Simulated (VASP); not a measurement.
# Te3WCl2 (P-6m2) in VASP: further runs, part 3 of 3

VASP 6.6.1. The steps go on from the part before.

### Step 4. Relaxation of cell and atoms, PBE, collinear spin

Contents of INCAR:

```
PREC = Accurate
ENCUT = 600
EDIFF = 1E-6
ISMEAR = 0
SIGMA = 0.1
LREAL = False
LASPH = True
NELM = 150
ALGO = Normal
ISIF = 3
LWAVE = False
LCHARG = False
ISPIN = 2
MAGMOM = 0 0 -0.26 2.2 0 0
LORBIT = 11
LMAXMIX = 4
GGA = PE
IBRION = 2
NSW = 100
EDIFFG = -0.01
KPAR = 4
```

Contents of KPOINTS:

```
regular mesh
0
Gamma
  12 12 6
```

Contents of POSCAR:

```
Te3WCl2
1.0
    4.8524745595      0.0000000000      0.0000000000
   -2.4262372798      4.2023662398      0.0000000000
    0.0000000000      0.0000000000      8.7232132551
Te W Cl
3 1 2
Direct
    0.6666666667      0.3333333333      0.5000000000
    0.0000000000      0.0000000000      0.5000000000
    0.0000000000      0.0000000000      0.0000000000
    0.6666666667      0.3333333333      0.0000000000
    0.3333333333      0.6666666667      0.1899801373
    0.3333333333      0.6666666667      0.8100198627
```

Potentials or basis: VASP PAW PBE potentials, release 64 (Te, W_sv, Cl).

On the command line:

```
cat potpaw_PBE.64/Te/POTCAR potpaw_PBE.64/W_sv/POTCAR potpaw_PBE.64/Cl/POTCAR > POTCAR
mpirun -np 4 vasp_std > vasp.out
```

OUTCAR:

```text
PREC = Accurate
   ENCUT = 600
   EDIFF = 1E-6
   ISMEAR = 0
   LREAL = False
   LASPH = True
   NELM = 150
   ISIF = 3
   ISPIN = 2
   LORBIT = 11
   GGA = PE
   IBRION = 2
   NSW = 100
   EDIFFG = -0.01

 ion  position               nearest neighbor table
   1  0.667  0.333  0.500-   2 2.80   2 2.80   2 2.80
   2  0.000  0.000  0.500-   1 2.80   1 2.80   1 2.80
   3  0.000  0.000  0.000-   4 2.80   4 2.80   4 2.80
   4  0.667  0.333  0.000-   3 2.80   3 2.80   3 2.80
   5  0.333  0.667  0.190-
   6  0.333  0.667  0.810-

  LATTYP: Found a hexagonal cell.
 ALAT       =     4.8524745595
 C/A-ratio  =     1.7976834599

  Lattice vectors:

 A1 = (   4.8524745595,   0.0000000000,   0.0000000000)
 A2 = (  -2.4262372798,   4.2023662398,   0.0000000000)
 A3 = (   0.0000000000,   0.0000000000,   8.7232132551)

Analysis of symmetry for initial positions (statically):
=====================================================================
[... 1704 lines left out ...]
  -------------------------------------------------------------------------------------
  Total       -0.0592938     -0.0592938     -0.0513455      0.0000000     -0.0000000      0.0000000
  in kB       -0.5340549     -0.5340549     -0.4624653      0.0000000     -0.0000000      0.0000000
  external PRESSURE =      -0.5101917 kB  Pullay stress =       0.0000000 kB

 VOLUME and BASIS-vectors are now :
 -----------------------------------------------------------------------------
  energy-cutoff  :      600.00
  volume of cell :      177.88
      direct lattice vectors                 reciprocal lattice vectors
     4.852474560  0.000000000  0.000000000     0.206080421  0.118980587  0.000000000
    -2.426237280  4.202366240  0.000000000     0.000000000  0.237961173  0.000000000
     0.000000000  0.000000000  8.723213255     0.000000000  0.000000000  0.114636656

 POSITION                                       TOTAL-FORCE (eV/Angst)
 -----------------------------------------------------------------------------------
      2.42624      1.40079      4.36161         0.000000     -0.000000      0.000000
      0.00000      0.00000      4.36161         0.000000     -0.000000      0.000000
      0.00000      0.00000      0.00000         0.000000     -0.000000      0.000000
      2.42624      1.40079      0.00000         0.000000     -0.000000      0.000000
     -0.00000      2.80158      1.65724        -0.000000      0.000000     -0.006869
     -0.00000      2.80158      7.06598        -0.000000      0.000000      0.006869
 -----------------------------------------------------------------------------------
    total drift:                                0.000001     -0.000000      0.000000

  FREE ENERGIE OF THE ION-ELECTRON SYSTEM (eV)
  ---------------------------------------------------
  free  energy   TOTEN  =       -22.6537403098 eV

  energy  without entropy=      -22.6362886168  energy(sigma->0) =      -22.64501446

 reached required accuracy - stopping structural energy minimisation

 total charge

# of ion       s       p       d       tot
------------------------------------------
    1        1.436   1.844   0.045   3.324
    2        1.436   1.842   0.044   3.322
    3        1.381   1.901   0.059   3.341
    4        2.296   6.065   3.248  11.609
    5        1.616   3.445   0.000   5.061
    6        1.616   3.445   0.000   5.061
--------------------------------------------------
tot          9.781  18.542   3.396  31.719

 magnetization (x)

# of ion       s       p       d       tot
------------------------------------------
    1        0.001   0.016   0.001   0.018
    2        0.001  -0.001   0.001   0.001
    3       -0.004  -0.264   0.012  -0.256
    4        0.079   0.010   2.048   2.138
    5        0.003  -0.010   0.000  -0.007
    6        0.003  -0.010   0.000  -0.007
--------------------------------------------------
tot          0.083  -0.259   2.063   1.887
```

It took 3.4 min on 4 MPI ranks of Intel Xeon Platinum 8488C (Sapphire Rapids), shared host; peak memory 0.9 GiB.

What came out:

```yaml
Free_energy: -22.6537 eV
Pressure_after_relaxing: -0.1 GPa
Largest_force_after_relaxing: 0.007 eV/Å
Net_moment: 2.37 μB per cell
Site_moments: Te +0.02, +0.00, -0.26; W +2.14; Cl -0.01 μB
Valence_electrons_inside_the_program's_atomic_spheres: Te 3.32, 3.34 (each value once); W 11.61; Cl 5.06
```

Forces on the atoms (eV/Å):
```
Te   0.000  0.000  0.000
Te   0.000  0.000  0.000
Te   0.000  0.000  0.000
W    0.000  0.000  0.000
Cl   0.000  0.000 -0.007
Cl   0.000  0.000  0.007
```

Final structure:
```yaml
crystal:
  lattice:
    - [4.85247, 0.00000, 0.00000]
    - [-2.42624, 4.20237, 0.00000]
    - [0.00000, 0.00000, 8.72321]
  atoms:
    - { symbol: Te, position: [0.66667, 0.33333, 0.50000] }
    - { symbol: Te, position: [0.00000, 0.00000, 0.50000] }
    - { symbol: Te, position: [0.00000, 0.00000, 0.00000] }
    - { symbol: W, position: [0.66667, 0.33333, 0.00000] }
    - { symbol: Cl, position: [0.33333, 0.66667, 0.18998] }
    - { symbol: Cl, position: [0.33333, 0.66667, 0.81002] }
```

Caveat: the relaxation stopped at its first step, so nothing moved; spin-orbit coupling is left out, which moves the levels of the heavy elements.

### Step 5. Single point, PBE

This run uses another cell than the first one, of 32.90 Å³/atom.

Contents of INCAR:

```
PREC = Accurate
ENCUT = 500
EDIFF = 1E-6
ISMEAR = 0
SIGMA = 0.1
LREAL = False
LASPH = True
NELM = 120
ALGO = Normal
ISIF = 2
LWAVE = False
LCHARG = False
GGA = PE
NBANDS = 32
GGA_COMPAT = False
```

Contents of KPOINTS:

```
Automatic mesh
0
Gamma
  6 6 2
```

Contents of POSCAR:

```
Te3WCl2
1.0
    4.8777380700      0.0000000000      0.0000000000
   -2.4388690300      4.2242450800      0.0000000000
    0.0000000000      0.0000000000      9.5813918100
Te W Cl
3 1 2
Direct
    0.6666666700      0.3333333300      0.5000000000
    0.0000000000      0.0000000000      0.0000000000
    0.0000000000      0.0000000000      0.5000000000
    0.6666666700      0.3333333300      0.0000000000
    0.3333333300      0.6666666700      0.2478150000
    0.3333333300      0.6666666700      0.7521850000
```

On the command line:

```
cat potpaw_PBE.64/Te/POTCAR potpaw_PBE.64/W_sv/POTCAR potpaw_PBE.64/Cl/POTCAR > POTCAR
mpirun -np 1 vasp_std > vasp.out
```

It took 100 s on 1 thread of Intel Xeon (Emerald Rapids), shared host; peak memory 0.32 GiB.

Results (log left out):

```
Free energy            : -21.1239 eV
Pressure               : -3.4 GPa
Largest force          : 0.521 eV/Å
Band gap on the k mesh : zero (bands 23 and 24 overlap by 0.16 eV)
```

Forces on the atoms (eV/Å):
```
Te   0.000  0.000  0.000
Te   0.000  0.000  0.000
Te   0.000  0.000  0.000
W    0.000  0.000  0.000
Cl   0.000  0.000 -0.521
Cl   0.000  0.000  0.521
```

Stress tensor (GPa, compression positive):
```
-3.83  0.00  0.00
 0.00 -3.83  0.00
 0.00  0.00 -2.44
```

Levels at points of the mesh, in eV from the Fermi level:
```csv
k point,band 21,band 22,band 23,band 24,band 25,band 26
"(0.00, 0.00, 0.00)",-0.45,-0.14,-0.14,-0.13,0.65,0.65
"(0.50, 0.00, 0.00)",-0.79,-0.37,-0.03,-0.02,0.16,0.63
"(0.00, 0.00, 0.50)",-0.96,-0.18,-0.18,0.00,0.68,0.68
"(0.50, 0.00, 0.50)",-0.84,-0.80,-0.07,0.00,0.30,0.60
```

Caveat: the cell stands under tension; spin-orbit coupling is left out, which moves the levels of the heavy elements.

### Step 6. Summary

```tsv
task	spin	cell	k mesh	cutoff (eV)	gap on the mesh (eV)	pressure (GPa)	moment (μB)	largest force (eV/Å)
single point	collinear	a = 4.852, b = 4.852, c = 8.723 Å, angles 90.0, 90.0, 120.0°, 6 atoms, atomic positions A	12 × 12 × 6	520	none	-0.1	2.37	0.01
relaxation of cell and atoms	collinear	relaxed from a = 4.854, b = 4.854, c = 8.801 Å, angles 90.0, 90.0, 120.0°, 6 atoms, atomic positions B	12 × 12 × 4	600	none	0.0	2.37	-
relaxation of cell and atoms	collinear	relaxed from a = 4.852, b = 4.852, c = 8.723 Å, angles 90.0, 90.0, 120.0°, 6 atoms, atomic positions A	12 × 12 × 6	600	none	-0.1	2.37	0.01
single point	off	a = 4.878, b = 4.878, c = 9.581 Å, angles 90.0, 90.0, 120.0°, 6 atoms, atomic positions C	6 × 6 × 2	500	none	-3.4	-	0.52
```

Alike in all rows: level PBE; potentials or basis VASP PAW PBE potentials, release 64 (Te, W_sv, Cl); smearing gaussian 0.1 eV.

Caveats: spin-orbit coupling is left out, which moves the levels of the heavy elements; the relaxation stopped at its first step, so nothing moved (at least some runs); the cell stands under tension (at least some runs).

Total energies depend on the potentials used, so only differences within one code and one set of settings carry meaning.
